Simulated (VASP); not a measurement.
# Al in VASP: notebook

Runs on Al. Level: LDA. Tasks: single point, relaxation of the atoms.

Everything below comes from runs of VASP 6.6.1. Logs are shortened: lines on timing, memory, paths and dates and some standing lists are left out, and cuts for length are marked.

## Step 1: The cell of the first run

The typed cell holds 2 atoms: a = 2.812 Å, b = 2.812 Å, c = 4.867 Å, α = 90.00°, β = 90.00°, γ = 120.00°.

This isn't the form of Al at room conditions, which is fcc.

## Step 2: Single point, LDA

INCAR reads:

```
SYSTEM = Al
ALGO     = Normal         ! electronic algorithm
EDIFF    = 1E-6           ! SCF threshold, eV
ENCUT    = 500            ! plane-wave cutoff, eV
GGA_COMPAT= .False.      
ISIF     = 2              ! what is computed and relaxed
ISMEAR   = -1             ! smearing method
LASPH    = .True.         ! aspherical terms in the spheres
LCHARG   = .False.        ! write CHGCAR
LREAL    = .False.        ! projectors in reciprocal space
LWAVE    = .False.        ! write WAVECAR
NBANDS   = 10             ! bands
NELM     = 120            ! most SCF steps
PREC     = Accurate       ! precision mode
SIGMA    = 0.1            ! smearing width, eV
```

KPOINTS reads:

```
k-points
0
Gamma
  7 7 4
  0 0 0
```

POSCAR reads:

```
Al
1.0
    2.8124550000      0.0000000000      0.0000000000
   -1.4062280000      2.4356580000      0.0000000000
    0.0000000000      0.0000000000      4.8668500000
Al
2
Direct
    0.6486657843      0.3230527431      0.7497465250
    0.3150599432      0.6563554775      0.2495352541
```

Potentials or basis: VASP PAW LDA potentials, release 64 (Al).

On the command line:

```
$ cat potpaw_LDA.64/Al/POTCAR > POTCAR
$ mpirun -np 1 vasp_std > vasp.out
```

OUTCAR:

```text
SYSTEM = Al
   EDIFF = 1E-6
   ENCUT = 500
   ISIF = 2
   ISMEAR = -1
   LASPH = .True.
   LREAL = .False.
   NELM = 120
   PREC = Accurate

 ion  position               nearest neighbor table
   1  0.649  0.323  0.750-   2 2.92   2 2.92   2 2.92   2 2.93   2 2.93   2 2.93
   2  0.315  0.656  0.250-   1 2.92   1 2.92   1 2.92   1 2.93   1 2.93   1 2.93

  LATTYP: Found a hexagonal cell.
 ALAT       =     2.8124550000
 C/A-ratio  =     1.7304632430

  Lattice vectors:

 A1 = (   2.8124550000,   0.0000000000,   0.0000000000)
 A2 = (  -1.4062280000,   2.4356580000,   0.0000000000)
 A3 = (   0.0000000000,   0.0000000000,   4.8668500000)

Analysis of symmetry for initial positions (statically):
=====================================================================
 Subroutine PRICEL returns:
 Original cell was already a primitive cell.

 Routine SETGRP: Setting up the symmetry group for a
 hexagonal supercell.

 Subroutine GETGRP returns: Found  2 space group operations
 (whereof  1 operations were pure point group operations)
 out of a pool of 24 trial point group operations.

The static configuration has the point symmetry C_1 .
 The point group associated with its full space group is S_2 .

Analysis of symmetry for dynamics (positions and initial velocities):
=====================================================================
 Subroutine PRICEL returns:
 Original cell was already a primitive cell.

 Routine SETGRP: Setting up the symmetry group for a
 hexagonal supercell.

 Subroutine GETGRP returns: Found  2 space group operations
 (whereof  1 operations were pure point group operations)
 out of a pool of 24 trial point group operations.

The dynamic configuration has the point symmetry C_1 .
 The point group associated with its full space group is S_2 .

 Subroutine INISYM returns: Found  2 space group operations
 (whereof  1 operations are pure point group operations),
 and found     1 'primitive' translations

----------------------------------------------------------------------------------------

                                     Primitive cell

  volume of cell :      33.3388

  direct lattice vectors                    reciprocal lattice vectors
     2.812455000  0.000000000  0.000000000     0.355561245  0.205283409  0.000000000
    -1.406228000  2.435658000  0.000000000     0.000000000  0.410566672  0.000000000
     0.000000000  0.000000000  4.866850000     0.000000000  0.000000000  0.205471712

  length of vectors
     2.812455000  2.812455703  4.866850000     0.410566775  0.410566672  0.205471712

  position of ions in fractional coordinates (direct lattice)
     0.648665784  0.323052743  0.749746525
     0.315059943  0.656355478  0.249535254

  ion indices of the primitive-cell ions
   primitive index   ion index
                 1           1
                 2           2

----------------------------------------------------------------------------------------

 KPOINTS: k-points

Automatic generation of k-mesh.
 Grid dimensions read from file:
 generate k-points for:    7    7    4

 Generating k-lattice:

  Cartesian coordinates                     Fractional coordinates (reciprocal lattice)
     0.050794464  0.029326201  0.000000000     0.142857143  0.000000000  0.000000000
     0.000000000  0.058652382  0.000000000     0.000000000  0.142857143  0.000000000
     0.000000000  0.000000000  0.051367928     0.000000000  0.000000000  0.250000000

  Length of vectors
     0.058652396  0.058652382  0.051367928

  Shift w.r.t. Gamma in fractional coordinates (k-lattice)
     0.000000000  0.000000000  0.000000000

 Subroutine IBZKPT returns following result:
 ===========================================

 Found     99 irreducible k-points:

 Following reciprocal coordinates:
            Coordinates               Weight
  0.000000  0.000000  0.000000      1.000000
  0.142857 -0.000000  0.000000      2.000000
  0.000000  0.142857  0.000000      2.000000
 -0.142857  0.142857  0.000000      2.000000
  0.285714 -0.000000  0.000000      2.000000
  0.000000  0.285714  0.000000      2.000000
[... 16 lines left out ...]
  0.285714  0.285714  0.000000      2.000000
 -0.285714 -0.428571  0.000000      2.000000
 [... further k-points ...]
   k-points           NKPTS =     99   k-points in BZ     NKDIM =     99   number of bands    NBANDS=     10
   number of dos      NEDOS =    301   number of ions     NIONS =      2
   total plane-waves  NPLWV =  20736
   dimension x,y,z NGX =    24 NGY =   24 NGZ =   36
   dimension x,y,z NGXF=    48 NGYF=   48 NGZF=   72
   ions per type =               2
   NGX,Y,Z   is equivalent  to a cutoff of  14.19, 14.19, 12.30 a.u.
   NGXF,Y,Z  is equivalent  to a cutoff of  28.37, 28.37, 24.59 a.u.
 SYSTEM =  Al
   PREC   = accura    normal or accurate (medium, high low for compatibility)
   ISTART =      0    job   : 0-new  1-cont  2-samecut
   ICHARG =      2    charge: 1-file 2-atom 10-const
   ISPIN  =      1    spin polarized calculation?
   LNONCOLLINEAR =      F non collinear calculations
   LSORBIT =      F    spin-orbit coupling
   LASPH  =      T    aspherical Exc in radial PAW
   ENCUT  =  500.0 eV  36.75 Ry    6.06 a.u.   5.13  5.13  8.87*2*pi/ulx,y,z
   NELM   =    120;   NELMIN=  2; NELMDL= -5     # of ELM steps
   EDIFF  = 0.1E-05   stopping-criterion for ELM
   LREAL  =      F    real-space projection
   EDIFFG = 0.1E-04   stopping-criterion for IOM
   NSW    =      0    number of steps for IOM
   IBRION =     -1    ionic relax: 0-MD 1-quasi-New 2-CG
   NFREE  =      0    steps in history (QN), initial steepest desc. (CG)
   ISIF   =      2    stress and relaxation
   ISYM   =      2    0-nonsym 1-usesym 2-fastsym
   POTIM  = 0.5000    time-step for ionic-motion
   TEBEG  =    0.0;   TEEND  =   0.0 temperature during run
   PSTRESS=    0.0 pullay stress
   NELECT =       6.0000    total number of electrons
   NUPDOWN=      -1.0000    fix difference up-down
   EMIN   =  10.00;   EMAX   =-10.00  energy-range for DOS
   EFERMI =   0.00;   METHOD = LEGACY
   ISMEAR =    -1;   SIGMA  =   0.10  broadening in eV -4-tet -1-fermi 0-gaus
   EFERMI_NEDOS =   21; number of points for ismear=-14 and -15
   IALGO  =     38    algorithm
   IMIX   =      4    mixing-type and parameters
     AMIX     =   0.40;   BMIX     =  1.00
     AMIX_MAG =   1.60;   BMIX_MAG =  1.00
  volume/ion in A,a.u.               =      16.67       112.49
  Fermi-wavevector in a.u.,A,eV,Ry     =   0.924291  1.746656 11.623641  0.854313
  Thomas-Fermi vector in A             =   2.050021
   LORBIT       =      0    0 simple, 1 ext, 2 COOP (PROOUT), +10 PAW based schemes
   GGA     = CA    functional components
   LHFCALC =     F    Hartree Fock is set to
   AEXX    =    0.0000 exact exchange contribution
   IVDW    =     0    specifies the selected vdW correction
   LEPSILON=     F    determine dielectric tensor
   LRPA    =     F    only Hartree local field effects (RPA)
 non-spin polarized calculation
  energy-cutoff  :      500.00
  volume of cell :       33.34
 maximum number of plane-waves:       859
 NGX is ok and might be reduce to    24

 number of electron       6.0000000 magnetization

 Free energy of the ion-electron system (eV)
  ---------------------------------------------------
  ext. energy  EPLUGINS =         0.00000000
  ---------------------------------------------------
  free energy    TOTEN  =        -8.30164416 eV

  energy without entropy =       -8.27149788  energy(sigma->0) =       -8.28657102

 E-fermi :   7.4788     XC(G=0): -10.3053

 val. band max:        7.4713449581   @ k =  -0.1429  -0.1429   0.2500
 cond. band min:       7.8511392226   @ k =   0.4286  -0.4286   0.2500
 fundamental gap:      0.3797942645
 Fermi energy:         7.4787692820

 k-point     1 :       0.0000    0.0000    0.0000
  band No.  band energies     occupation
      1      -3.3495      2.00000
      2       2.6055      2.00000
      3       2.9012      2.00000
      4      18.8122      0.00000
      5      18.9873      0.00000
      6      18.9878      0.00000
      7      19.2886      0.00000
      8      19.2890      0.00000
      9      19.8959      0.00000
     10      22.3248      0.00000

 k-point     2 :       0.1429   -0.0000    0.0000
  band No.  band energies     occupation
      1      -2.8423      2.00000
      2       3.1020      2.00000
      3       3.3749      2.00000
      4      14.0125      0.00000
      5      16.5445      0.00000
      6      17.7066      0.00000
      7      18.9065      0.00000
      8      19.5270      0.00000
      9      20.7071      0.00000
     10      20.7674      0.00000

 k-point     3 :       0.0000    0.1429    0.0000
  band No.  band energies     occupation
      1      -2.8423      2.00000
      2       3.1020      2.00000
      3       3.3749      2.00000
      4      14.0122      0.00000
      5      16.5445      0.00000
      6      17.7071      0.00000
      7      18.9068      0.00000
      8      19.5276      0.00000
      9      20.7072      0.00000
     10      20.7680      0.00000

 k-point     4 :      -0.1429    0.1429    0.0000
  band No.  band energies     occupation
      1      -2.8423      2.00000
      2       3.1020      2.00000
      3       3.3749      2.00000
      4      14.0121      0.00000
      5      16.5444      0.00000
      6      17.7075      0.00000
      7      18.9071      0.00000
      8      19.5280      0.00000
      9      20.7075      0.00000
     10      20.7670      0.00000
[... 222 lines left out ...]
 k-point    22 :       0.4286    0.4286    0.0000
  band No.  band energies     occupation
      1       3.0277      2.00000
      2       3.1537      2.00000
      3       8.5947      0.00003
      4       8.6525      0.00002
      5       8.8261      0.00000
      6       9.5246      0.00000
      7      10.6013      0.00000
      8      15.5473      0.00000
      9      15.8983      0.00000
     10      19.6781      0.00000

 k-point    23 :       0.2857    0.2857    0.0000
  band No.  band energies     occupation
      1       2.6092      2.00000
      2       5.8067      2.00000
      3       6.0197      2.00000
      4       8.5300      0.00005
      5       8.6248      0.00002
      6      11.4469      0.00000
      7      11.6486      0.00000
      8      12.4571      0.00000
      9      12.7074      0.00000
     10      24.4797      0.00000

 k-point    24 :      -0.2857   -0.4286    0.0000
  band No.  band energies     occupation
      1       2.6092      2.00000
      2       5.8069      2.00000
      3       6.0196      2.00000
      4       8.5297      0.00005
      5       8.6243      0.00002
      6      11.4485      0.00000
      7      11.6505      0.00000
      8      12.4557      0.00000
      9      12.7061      0.00000
     10      24.4797      0.00000

 [... further k-points ...]

------------------------ aborting loop because EDIFF is reached ----------------------------------------

  FORCE on cell =-STRESS in cart. coord.  units (eV):
  Direction    XX          YY          ZZ          XY          YZ          ZX
  --------------------------------------------------------------------------------------
  -------------------------------------------------------------------------------------
  Total       -0.2004961     -0.2004849     -1.4039451     -0.0000192      0.0000002      0.0000040
  in kB       -9.6353294     -9.6347938    -67.4700233     -0.0009214      0.0000091      0.0001900
  external PRESSURE =     -28.9133821 kB  Pullay stress =       0.0000000 kB

 VOLUME and BASIS-vectors are now :
 -----------------------------------------------------------------------------
  energy-cutoff  :      500.00
  volume of cell :       33.34
      direct lattice vectors                 reciprocal lattice vectors
     2.812455000  0.000000000  0.000000000     0.355561245  0.205283409  0.000000000
    -1.406228000  2.435658000  0.000000000     0.000000000  0.410566672  0.000000000
     0.000000000  0.000000000  4.866850000     0.000000000  0.000000000  0.205471712

 POSITION                                       TOTAL-FORCE (eV/Angst)
 -----------------------------------------------------------------------------------
      1.37006      0.78685      3.64890        -0.000520     -0.000054     -0.001896
     -0.03689      1.59866      1.21445         0.000520      0.000054      0.001896
 -----------------------------------------------------------------------------------
    total drift:                                0.000002      0.000003     -0.000001

  FREE ENERGIE OF THE ION-ELECTRON SYSTEM (eV)
  ---------------------------------------------------
  free  energy   TOTEN  =        -8.3016441562 eV

  energy  without entropy=       -8.2714978802  energy(sigma->0) =       -8.28657102
```

Wall time 14 s (1 thread of Intel Xeon (Emerald Rapids), shared host); peak memory 0.15 GiB.

Results:

```yaml
Free_energy: -8.3016 eV
Pressure: -2.9 GPa
Band_gap_on_the_k_mesh: zero (bands 3 and 4 overlap by 6.27 eV)
```

Caveat: the k points lie up to 0.37 Å⁻¹ apart, too coarse for converged energies and pressures of a metal.

[end of part 1 of 2]

The gap in the log of VASP goes by the Fermi energy; the results here count the filled bands.